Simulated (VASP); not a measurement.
# AlB32P32 (a cell with a defect) in VASP: single point with PBEsol

Aim: the single point of AlB32P32 (a cell with a defect) with PBEsol.

Everything below comes from runs of VASP 6.6.1. Logs are shortened: lines on timing, memory, paths and dates and some standing lists are left out, and cuts for length are marked.

## (1) The cell of the first run

The cell holds a defect, 65 atoms: a = 9.040 Å, b = 9.040 Å, c = 9.040 Å, α = 90.00°, β = 90.00°, γ = 90.00°.

## (2) Single point, PBEsol, collinear spin

Input file INCAR:

```
ALGO = Normal
EDIFF = 1E-6
ENCUT = 420
GGA = PS
GGA_COMPAT = F
ISIF = 2
ISMEAR = -1
ISPIN = 2
ISYM = 0
LASPH = T
LCHARG = F
LORBIT = 11
LREAL = Auto
LWAVE = F
MAGMOM = 0 0 0 0 0 0 0 0.091 0 0.091 0 0 0 0 0 0 0 0 0.091 0 0 0 0 0 0 0 0 0 0.091 0 0 0 0 0 0 0 0 0 0 0 0.091 0.091 0 0 0 0 0 0 0.091 0 0.091 0 0 0 0 0 0.091 0 0 0 0.091 0 0 0 0.091
NBANDS = 172
NELECT = 257.0
NELM = 200
PREC = Accurate
SIGMA = 0.05
```

Input file KPOINTS:

```
Automatic mesh
0
Gamma
  1 1 1
  0.25 0.25 0.25
```

Input file POSCAR:

```
AlB32P32
1.0
    9.0403780000      0.0000000000      0.0000000000
    0.0000000000      9.0403780000      0.0000000000
    0.0000000000      0.0000000000      9.0403780000
B P Al
32 32 1
Direct
    0.9995010000      0.9992820000      0.9992720000
    0.9993410000      0.9991290000      0.4996320000
    0.9993460000      0.4996650000      0.9990990000
    0.9969080000      0.5021330000      0.5021220000
    0.4998750000      0.9991240000      0.9990930000
    0.5023460000      0.9966860000      0.5021200000
    0.5023550000      0.5021430000      0.9966740000
    0.5060800000      0.5059630000      0.5058670000
    0.2472890000      0.2470910000      0.9968050000
    0.2443220000      0.2441450000      0.5049270000
    0.2501500000      0.7508080000      0.9987440000
    0.2474750000      0.7530430000      0.5019480000
    0.7510430000      0.2499380000      0.9987400000
    0.7532600000      0.2472730000      0.5019490000
    0.7503900000      0.7501790000      0.9993020000
    0.7512240000      0.7509980000      0.4993140000
    0.2472620000      0.9967910000      0.2470290000
    0.2501540000      0.9987680000      0.7508070000
    0.2443940000      0.5049730000      0.2441900000
    0.2474470000      0.5019720000      0.7530300000
    0.7510520000      0.9987720000      0.2499130000
    0.7503810000      0.9993190000      0.7501400000
    0.7532640000      0.5019760000      0.2472160000
    0.7512270000      0.4993490000      0.7509770000
    0.9970300000      0.2470940000      0.2470460000
    0.9989920000      0.2499180000      0.7507950000
    0.9989970000      0.7507950000      0.2498990000
    0.9995300000      0.7501830000      0.7501490000
    0.5051810000      0.2440940000      0.2440840000
    0.5021830000      0.2472740000      0.7530240000
    0.5021820000      0.7530420000      0.2472390000
    0.4995710000      0.7509870000      0.7509690000
    0.1246500000      0.1244400000      0.1244240000
    0.1220490000      0.1218180000      0.6296140000
    0.1220630000      0.6296140000      0.1218080000
    0.1247990000      0.6260440000      0.6260200000
    0.6298750000      0.1218130000      0.1217930000
    0.6262470000      0.1246030000      0.6260130000
    0.6262560000      0.6260510000      0.1245700000
    0.6295310000      0.6292900000      0.6292620000
    0.3749260000      0.3747270000      0.1122880000
    0.3749310000      0.3747420000      0.6397520000
    0.3756760000      0.8750010000      0.1235160000
    0.3756300000      0.8750800000      0.6268670000
    0.8752290000      0.3754550000      0.1235180000
    0.8753120000      0.3754160000      0.6268670000
    0.8752410000      0.8750130000      0.1248020000
    0.8755270000      0.8753090000      0.6256010000
    0.3749190000      0.1122440000      0.3746630000
    0.3756690000      0.1235580000      0.8749990000
    0.3749250000      0.6397410000      0.3746960000
    0.3756350000      0.6268760000      0.8750720000
    0.8752340000      0.1235650000      0.3754450000
    0.8752290000      0.1248040000      0.8749950000
    0.8753070000      0.6268760000      0.3753950000
    0.8755330000      0.6256420000      0.8752960000
    0.1125140000      0.3747470000      0.3746790000
    0.1237550000      0.3754430000      0.8749890000
    0.1237580000      0.8749950000      0.3754340000
    0.1250220000      0.8750230000      0.8750110000
    0.6399910000      0.3747180000      0.3746660000
    0.6270990000      0.3754250000      0.8750820000
    0.6271020000      0.8750900000      0.3754060000
    0.6258560000      0.8753020000      0.8752820000
    0.3759770000      0.3755590000      0.3757250000
```

Potentials or basis: VASP PAW PBE potentials, release 64 (B, P, Al).

Run with:

```sh
cat potpaw_PBE.64/B/POTCAR potpaw_PBE.64/P/POTCAR potpaw_PBE.64/Al/POTCAR > POTCAR
mpirun -np 1 vasp_std > vasp.out
```

OUTCAR:

```text
EDIFF = 1E-6
   ENCUT = 420
   GGA = PS
   ISIF = 2
   ISMEAR = -1
   ISPIN = 2
   ISYM = 0
   LASPH = T
   LORBIT = 11
   LREAL = Auto
   NELECT = 257.0
   NELM = 200
   PREC = Accurate

 ion  position               nearest neighbor table
   1  1.000  0.999  0.999-  60 1.95  47 1.95  54 1.95  33 1.96
   2  0.999  0.999  0.500-  53 1.95  59 1.95  48 1.95  34 1.96
   3  0.999  0.500  0.999-  58 1.95  45 1.95  56 1.95  35 1.96
   4  0.997  0.502  0.502-  57 1.94  46 1.95  55 1.95  36 1.96
   5  0.500  0.999  0.999-  50 1.95  43 1.95  64 1.95  37 1.96
   6  0.502  0.997  0.502-  49 1.94  63 1.95  44 1.95  38 1.96
   7  0.502  0.502  0.997-  41 1.94  62 1.95  52 1.95  39 1.96
   8  0.506  0.506  0.506-  40 1.93  65 2.04  51 2.07  42 2.07  61 2.07
   9  0.247  0.247  0.997-  41 1.94  33 1.95  58 1.95  50 1.95
  10  0.244  0.244  0.505-  34 1.93  65 2.05  57 2.05  49 2.05  42 2.07
  11  0.250  0.751  0.999-  35 1.94  60 1.95  52 1.95  43 1.95
  12  0.247  0.753  0.502-  51 1.92  59 1.94  36 1.95  44 1.96
  13  0.751  0.250  0.999-  37 1.94  54 1.95  62 1.95  45 1.95
  14  0.753  0.247  0.502-  61 1.92  53 1.94  38 1.95  46 1.96
  15  0.750  0.750  0.999-  39 1.95  64 1.95  56 1.95  47 1.96
  16  0.751  0.751  0.499-  63 1.94  55 1.94  40 1.95  48 1.96
  17  0.247  0.997  0.247-  49 1.94  33 1.95  59 1.95  43 1.95
[... 32 lines left out ...]
  50  0.376  0.124  0.875-  30 1.94   5 1.95   9 1.95  18 1.95
  51  0.375  0.640  0.375-  12 1.92  31 1.92  19 2.07   8 2.07  65 2.39
  52  0.376  0.627  0.875-  32 1.94  11 1.95   7 1.95  20 1.96
  53  0.875  0.124  0.375-  14 1.94   2 1.95  25 1.95  21 1.95
  54  0.875  0.125  0.875-  13 1.95  26 1.95   1 1.95  22 1.96
  55  0.875  0.627  0.375-  16 1.94  27 1.95   4 1.95  23 1.96
  56  0.876  0.626  0.875-   3 1.95  28 1.95  15 1.95  24 1.96
  57  0.113  0.375  0.375-   4 1.94  25 1.94  19 2.05  10 2.05  65 2.38
  58  0.124  0.375  0.875-  20 1.94   3 1.95   9 1.95  26 1.95
  59  0.124  0.875  0.375-  12 1.94   2 1.95  17 1.95  27 1.95
  60  0.125  0.875  0.875-  11 1.95  18 1.95   1 1.95  28 1.96
  61  0.640  0.375  0.375-  23 1.92  14 1.92  29 2.07   8 2.07  65 2.39
  62  0.627  0.375  0.875-  24 1.94  13 1.95   7 1.95  30 1.96
  63  0.627  0.875  0.375-  16 1.94   6 1.95  21 1.95  31 1.96
  64  0.626  0.875  0.875-   5 1.95  15 1.95  22 1.95  32 1.96
  65  0.376  0.376  0.376-   8 2.04  10 2.05  29 2.05  19 2.05  49 2.38  41 2.38  57 2.38  61 2.39
                            42 2.39  51 2.39

IMPORTANT INFORMATION: All symmetrisations will be switched off!
NOSYMM: (Re-)initialisation of all symmetry stuff for point group C_1.

----------------------------------------------------------------------------------------

                                     Primitive cell

  volume of cell :     738.8559

  direct lattice vectors                    reciprocal lattice vectors
     9.040378000  0.000000000  0.000000000     0.110614844  0.000000000  0.000000000
     0.000000000  9.040378000  0.000000000     0.000000000  0.110614844  0.000000000
     0.000000000  0.000000000  9.040378000     0.000000000  0.000000000  0.110614844

  length of vectors
     9.040378000  9.040378000  9.040378000     0.110614844  0.110614844  0.110614844

  position of ions in fractional coordinates (direct lattice)
     0.999501000  0.999282000  0.999272000
     0.999341000  0.999129000  0.499632000
     0.999346000  0.499665000  0.999099000
     0.996908000  0.502133000  0.502122000
     0.499875000  0.999124000  0.999093000
     0.502346000  0.996686000  0.502120000
[... 57 lines left out ...]
     0.625856000  0.875302000  0.875282000
     0.375977000  0.375559000  0.375725000

  ion indices of the primitive-cell ions
   primitive index   ion index
                 1           1
                 2           2
                 3           3
                 4           4
                 5           5
                 6           6
[... 57 lines left out ...]
                64          64
                65          65

----------------------------------------------------------------------------------------

 KPOINTS: Automatic mesh

Automatic generation of k-mesh.
 Grid dimensions read from file:
 generate k-points for:    1    1    1

 Generating k-lattice:
[... 42 lines left out ...]
   LREAL  =      T    real-space projection
   EDIFFG = 0.1E-04   stopping-criterion for IOM
   NSW    =      0    number of steps for IOM
   IBRION =     -1    ionic relax: 0-MD 1-quasi-New 2-CG
   NFREE  =      0    steps in history (QN), initial steepest desc. (CG)
   ISIF   =      2    stress and relaxation
   ISYM   =      0    0-nonsym 1-usesym 2-fastsym
   POTIM  = 0.5000    time-step for ionic-motion
   TEBEG  =    0.0;   TEEND  =   0.0 temperature during run
   PSTRESS=    0.0 pullay stress
   NELECT =     257.0000    total number of electrons
   NUPDOWN=      -1.0000    fix difference up-down
   EMIN   =  10.00;   EMAX   =-10.00  energy-range for DOS
   EFERMI =   0.00;   METHOD = LEGACY
   ISMEAR =    -1;   SIGMA  =   0.05  broadening in eV -4-tet -1-fermi 0-gaus
   EFERMI_NEDOS =   21; number of points for ismear=-14 and -15
   IALGO  =     38    algorithm
   IMIX   =      4    mixing-type and parameters
     AMIX     =   0.40;   BMIX     =  1.00
     AMIX_MAG =   1.60;   BMIX_MAG =  1.00
  volume/ion in A,a.u.               =      11.37        76.71
  Fermi-wavevector in a.u.,A,eV,Ry     =   1.151329  2.175696 18.035304  1.325557
  Thomas-Fermi vector in A             =   2.287987
   LORBIT       =     11    0 simple, 1 ext, 2 COOP (PROOUT), +10 PAW based schemes
   GGA     = PS    functional components
   LHFCALC =     F    Hartree Fock is set to
   AEXX    =    0.0000 exact exchange contribution
   IVDW    =     0    specifies the selected vdW correction
   LEPSILON=     F    determine dielectric tensor
   LRPA    =     F    only Hartree local field effects (RPA)
 spin polarized calculation
  energy-cutoff  :      420.00
  volume of cell :      738.86
 maximum number of plane-waves:     14441
   NGX = 31   NGY = 31   NGZ = 31

 number of electron     257.0000060 magnetization       0.0001200

 number of electron     257.0000060 magnetization      -0.0000067

 Free energy of the ion-electron system (eV)
  ---------------------------------------------------
  ext. energy  EPLUGINS =         0.00000000
  ---------------------------------------------------
  free energy    TOTEN  =      -452.75013228 eV

  energy without entropy =     -452.67029283  energy(sigma->0) =     -452.71021256

 E-fermi :   8.9122     XC(G=0): -11.1413

 val. band max:        8.8881652720   @ k =   0.2500   0.2500   0.2500
 cond. band min:       8.9257703038   @ k =  -0.2500  -0.2500   0.2500
 fundamental gap:      0.0376050318
 Fermi energy:         8.9121566999

 spin component 1

 k-point     1 :       0.2500    0.2500    0.2500
  band No.  band energies     occupation
      1      -7.8112      1.00000
      2      -7.0781      1.00000
      3      -6.8811      1.00000
      4      -6.8809      1.00000
      5      -6.2735      1.00000
      6      -6.1297      1.00000
[... 561 lines left out ...]
    139      10.5280      0.00000
    140      10.5296      0.00000
 Fermi energy:         8.9121566999

 spin component 2

 k-point     1 :       0.2500    0.2500    0.2500
  band No.  band energies     occupation
      1      -7.8112      1.00000
      2      -7.0781      1.00000
      3      -6.8811      1.00000
      4      -6.8809      1.00000
      5      -6.2735      1.00000
      6      -6.1297      1.00000
[... 561 lines left out ...]
    139      10.5280      0.00000
    140      10.5296      0.00000
 [bands above 140 left out]

------------------------ aborting loop because EDIFF is reached ----------------------------------------

  FORCE on cell =-STRESS in cart. coord.  units (eV):
  Direction    XX          YY          ZZ          XY          YZ          ZX
  --------------------------------------------------------------------------------------
  -------------------------------------------------------------------------------------
  Total       -9.2807903     -9.2870001     -9.2836911     -1.4534190     -1.4495134     -1.4575560
  in kB      -20.1249946    -20.1384603    -20.1312848     -3.1516767     -3.1432076     -3.1606476
  external PRESSURE =     -20.1315799 kB  Pullay stress =       0.0000000 kB

 VOLUME and BASIS-vectors are now :
 -----------------------------------------------------------------------------
  energy-cutoff  :      420.00
  volume of cell :      738.86
      direct lattice vectors                 reciprocal lattice vectors
     9.040378000  0.000000000  0.000000000     0.110614844  0.000000000  0.000000000
     0.000000000  9.040378000  0.000000000     0.000000000  0.110614844  0.000000000
     0.000000000  0.000000000  9.040378000     0.000000000  0.000000000  0.110614844

 POSITION                                       TOTAL-FORCE (eV/Angst)
 -----------------------------------------------------------------------------------
      9.03587      9.03389      9.03380         0.064946      0.067342      0.066297
      9.03442      9.03250      4.51686         0.061733      0.060410      0.118755
      9.03447      4.51716      9.03223         0.061200      0.116507      0.061994
      9.01243      4.53947      4.53937         0.117482      0.060111      0.058686
      4.51906      9.03246      9.03218         0.119752      0.060332      0.061707
      4.54140      9.01042      4.53935         0.058972      0.118312      0.058706
[... 57 lines left out ...]
      5.65797      7.91306      7.91288        -0.094386     -0.053499     -0.054766
      3.39897      3.39520      3.39670         0.042046      0.061543      0.041766
 -----------------------------------------------------------------------------------
    total drift:                                0.008198      0.004391      0.005281

  FREE ENERGIE OF THE ION-ELECTRON SYSTEM (eV)
  ---------------------------------------------------
  free  energy   TOTEN  =      -452.7501322804 eV

  energy  without entropy=     -452.6702928303  energy(sigma->0) =     -452.71021256

 total charge

# of ion       s       p       d       tot
------------------------------------------
    1        0.666   1.277   0.000   1.943
    2        0.668   1.283   0.000   1.951
    3        0.668   1.283   0.000   1.951
    4        0.669   1.284   0.000   1.954
    5        0.668   1.283   0.000   1.951
    6        0.669   1.284   0.000   1.953
[... 57 lines left out ...]
   64        0.987   1.569   0.000   2.557
   65        0.401   0.479   0.000   0.881
--------------------------------------------------
tot         53.494  91.459   0.000 144.954

 magnetization (x)

# of ion       s       p       d       tot
------------------------------------------
    1        0.000  -0.000   0.000   0.000
    2        0.000  -0.000   0.000  -0.000
    3        0.000  -0.000   0.000  -0.000
    4        0.000   0.000   0.000   0.000
    5        0.000  -0.000   0.000  -0.000
    6        0.000   0.000   0.000   0.000
[... 57 lines left out ...]
   64        0.000   0.000   0.000   0.000
   65       -0.000  -0.000   0.000  -0.000
--------------------------------------------------
tot          0.000   0.000   0.000   0.000
```

Wall time 38 min (1 thread of Intel Xeon 8259CL, shared host); peak memory 0.94 GiB.

What came out:

```yaml
Free_energy: -452.7501 eV
Largest_force: 0.257 eV/Å
Net_moment: 0.00 μB per cell
Valence_electrons_inside_the_program's_atomic_spheres: B 1.94, 1.95, 1.90, 1.96, 1.91 (each value once); P 2.56, 2.54, 2.53 (each value once); Al 0.88
```

Forces on the atoms (eV/Å):
```
B    0.065  0.067  0.066
B    0.062  0.060  0.119
B    0.061  0.117  0.062
B    0.117  0.060  0.059
B    0.120  0.060  0.062
B    0.059  0.118  0.059
B    0.058  0.059  0.119
B    0.051  0.043  0.048
B    0.101  0.099  0.015
B    0.052  0.049  0.095
B    0.128  0.073  0.060
B    0.077  0.065  0.143
B    0.072  0.127  0.060
B    0.065  0.077  0.142
B    0.069  0.069  0.074
B    0.045  0.045  0.134
B    0.103  0.015  0.102
B    0.128  0.060  0.072
B    0.052  0.090  0.049
B    0.079  0.143  0.066
B    0.071  0.059  0.130
B    0.069  0.074  0.069
B    0.066  0.142  0.078
B    0.045  0.133  0.047
B    0.015  0.100  0.103
B    0.058  0.129  0.072
B    0.059  0.073  0.130
B    0.074  0.068  0.069
B    0.094  0.054  0.051
B    0.142  0.077  0.066
B    0.143  0.066  0.078
B    0.133  0.045  0.046
P   -0.120 -0.118 -0.121
P   -0.122 -0.123 -0.189
P   -0.121 -0.189 -0.121
P   -0.089 -0.106 -0.107
P   -0.190 -0.123 -0.123
P   -0.108 -0.089 -0.107
P   -0.108 -0.108 -0.090
P   -0.081 -0.079 -0.078
P    0.009  0.008 -0.198
P    0.020  0.020 -0.235
P   -0.125  0.025 -0.096
P   -0.127 -0.026 -0.102
P    0.025 -0.123 -0.097
P   -0.026 -0.128 -0.102
P   -0.033 -0.035 -0.094
P   -0.055 -0.053 -0.092
P    0.008 -0.200  0.011
P   -0.123 -0.096  0.023
P    0.022 -0.235  0.022
P   -0.128 -0.102 -0.028
P    0.025 -0.097 -0.126
P   -0.033 -0.093 -0.035
P   -0.026 -0.102 -0.129
P   -0.055 -0.093 -0.055
P   -0.198  0.006  0.010
P   -0.097 -0.123  0.025
P   -0.097  0.025 -0.125
P   -0.091 -0.035 -0.036
P   -0.236  0.021  0.024
P   -0.101 -0.128 -0.030
P   -0.102 -0.026 -0.131
P   -0.094 -0.053 -0.055
Al   0.042  0.062  0.042
```

Levels at points of the mesh, in eV from the Fermi level:
Spin up:
```tsv
k point	band 124	band 125	band 126	band 127	band 128	band 129	band 130	band 131	band 132	band 133
(0.25, 0.25, 0.25)	-2.39	-2.39	-2.32	-1.66	-1.66	-0.02	0.23	0.23	0.71	0.75
```
Spin down:
| k point | band 124 | band 125 | band 126 | band 127 | band 128 | band 129 | band 130 | band 131 | band 132 | band 133 |
| --- | --- | --- | --- | --- | --- | --- | --- | --- | --- | --- |
| (0.25, 0.25, 0.25) | -2.39 | -2.39 | -2.32 | -1.66 | -1.66 | -0.02 | 0.23 | 0.23 | 0.71 | 0.75 |

Caveat: the cell carries a net charge on a neutralising background, which shifts energy and pressure; the cell is charged against a uniform background, so pressure and absolute levels hang on convention; the PAW data sets were made with another functional, which shifts forces and pressure a little.
